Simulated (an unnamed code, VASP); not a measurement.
**AlN: VASP beside the unnamed code**

```
Al N
1.0
     3.12989    0.00000   -0.23474
    -1.56494    2.71056    0.11737
    -0.37627    0.00000    4.81628
Al N
2 2
Cartesian
  -0.0007 1.8070 0.0083
  1.3762 0.9035 2.2991
  -0.1442 1.8070 1.8459
  1.2326 0.9035 4.1367
```

Change from the starting cell: engineering shear strain xz -0.1500, normal strain along z -0.0400.

Alike in both runs: task relaxation of the atoms; functional PBE; k mesh 9 × 9 × 6; occupations gaussian, width 0.05 eV; no spin polarisation.

|  | VASP | unnamed code |
| --- | --- | --- |
| version | VASP 6.6.1 | unnamed code |
| potentials or method | VASP PAW PBE potentials, release 64 (Al, N) | scalar-relativistic, plane waves, PAW |
| plane-wave cutoff (eV) | 520 | 520 |
| valence electrons in the cell | 16 | 16 |

VASP gave:

| Item | Value |
| --- | --- |
| gap on the k mesh at the Fermi level, each at its own relaxed structure (eV) | 3.52 |

What did the unnamed code give for the same quantities?

gap on the k mesh at the Fermi level, each at its own relaxed structure (eV): 3.51.

The unnamed code's warnings: stress scf threshold loose.

Run times:

|  | VASP | unnamed code |
| --- | --- | --- |
| wall time | not given | 89 s |
| run on | 1 core | 1 thread |
| processor | Intel Xeon Platinum 8375C (Ice Lake) | Arm Neoverse N1 |
| launch command | `mpirun -np 1 vasp_std > vasp.out` | `dft run input.yaml --threads 1 --pin off --max-ram 2048MiB --backend cpu --events-out ev --progress --plain --runs-dir out` |

Each run was timed once on a host shared with other jobs, which can slow it. The unnamed code's time covers its whole relaxation, of 5 steps. The unnamed code was a development build.
